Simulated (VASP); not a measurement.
Set up this calculation in VASP 6.6.1, as the native input.

| Item | Value |
| --- | --- |
| Task | single point |
| Functional | PBE |
| Potentials or basis | VASP PAW PBE potentials, release 64 (Na_pv, Ag, S) |
| Cutoff | 500 eV |
| k mesh | 3 × 3 × 2 |
| Occupations | gaussian, width 0.15 eV |
| Spin | no spin polarisation |
| Dipole correction | no |
| Further INCAR settings | ALGO = Normal; EDIFF = 1e-06; NBANDS = 38 |

The structure of Na4AgS3 lies in POSCAR:

```
Na4AgS3
1.0
    5.3457853848      0.0000000000      0.0000000000
    0.0000000000      5.3457853848      0.0000000000
    0.0000000000      0.0000000000      6.3582222371
Na Ag S
4 1 3
Direct
    0.5000000000      0.0000000000      0.2307383095
    0.0000000000      0.5000000000      0.7692616905
    0.5000000000      0.0000000000      0.7692616905
    0.0000000000      0.5000000000      0.2307383095
    0.5000000000      0.5000000000      0.5000000000
    0.0000000000      0.0000000000      0.3325655668
    0.0000000000      0.0000000000      0.6674344332
    0.5000000000      0.5000000000      0.0000000000
```

The cell was generated, and may not be a known phase.

These files were run (other wordings do the same):

INCAR

```
SYSTEM = Na4AgS3
PREC = Accurate ; ENCUT = 500
EDIFF = 1E-6 ; ISMEAR = 0
SIGMA = 0.15 ; LREAL = .False.
LASPH = .True. ; NELM = 120
ALGO = Normal ; ISIF = 2
LWAVE = .False. ; LCHARG = .False.
GGA = PE ; NBANDS = 38
GGA_COMPAT = .False.
```

KPOINTS

```
Automatic mesh
0
Gamma
  3 3 2
  0 0 0
```

Potentials or basis: VASP PAW PBE potentials, release 64 (Na_pv, Ag, S).

The run is started by

```console
$ cat potpaw_PBE.64/Na_pv/POTCAR potpaw_PBE.64/Ag/POTCAR potpaw_PBE.64/S/POTCAR > POTCAR
$ mpirun -np 1 vasp_std > vasp.out
```

Results of the run:

```
Pressure               : 0.1 GPa
Largest force          : 0.088 eV/Å
Band gap on the k mesh : zero (an odd number of electrons rules out a gap without spin polarisation)
```

Caveat: the k points lie up to 0.49 Å⁻¹ apart, too coarse for converged energies and pressures of a metal.

Wall time 36 s on 1 thread of Intel Xeon 8481C, on a shared host, peak memory 0.26 GiB.
